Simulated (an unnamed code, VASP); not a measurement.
# One calculation of Cu6H, two programs

```
Cu H
1.0
     5.13324    0.00000    0.00000
     0.00000    5.13324    0.00000
     0.00000    0.00000   21.52891
Cu H
12 2
Direct
  0.25000 0.25000 0.18580
  0.25000 0.75000 0.18580
  0.75000 0.25000 0.18580
  0.75000 0.75000 0.18580
  0.00000 0.00000 0.26776
  0.00000 0.50000 0.26776
  0.50000 0.00000 0.26776
  0.50000 0.50000 0.26776
  0.25000 0.25000 0.34971
  0.25000 0.75000 0.34971
  0.75000 0.25000 0.34971
  0.75000 0.75000 0.34971
  0.18669 0.00000 0.47048
  0.31331 0.00000 0.47048
```

Alike in both runs: task single point; functional PBE; k mesh 5 × 5 × 1; occupations gaussian, width 0.1 eV; no spin polarisation.

|  | VASP | unnamed code |
| --- | --- | --- |
| version | VASP 6.6.1 | unnamed code |
| potentials or method | VASP PAW PBE potentials, release 64 (Cu, H) | scalar-relativistic, plane waves, PAW |
| plane-wave cutoff (eV) | 520 | 420 |
| valence electrons in the cell | 134 | 230 |

The unnamed code gave:

```
gap on the k mesh at the Fermi level (eV)  : none
rms of the force components (eV/Å)         : 1.072
work function, face that differs most (eV) : 4.30
```

Problem. Which values does VASP return?

Solution. gap on the k mesh at the Fermi level (eV): none; rms of the force components (eV/Å): 1.080; work function, face that differs most (eV): 4.27.

Atom by atom the forces differ by 0.014 eV/Å (rms over components). A gap of «none» marks a metal or a gap that the smearing closes. The functional is the same, so the differences come from potentials, cutoffs and numerics. VASP's potentials hold 134 valence electrons a cell and the unnamed code's 230, so a difference there can come from the potentials and not from the codes.

Run times:

|  | VASP | unnamed code |
| --- | --- | --- |
| wall time | not given | 19 s |
| run on | 1 core | 4 threads |
| processor | Intel Xeon Platinum 8488C (Sapphire Rapids) | Arm Neoverse V2 |
| launch command | `mpirun -np 1 vasp_std > vasp.out` | `dft run input.yaml --threads 4 --pin off --max-ram 12288MiB --backend cpu --events-out ev --progress --plain --runs-dir out` |

Each time is that of a single run on a shared host, so it is rough. A run may also have computed things that aren't shown. The unnamed code was a development build. These times show the scale of the cost.
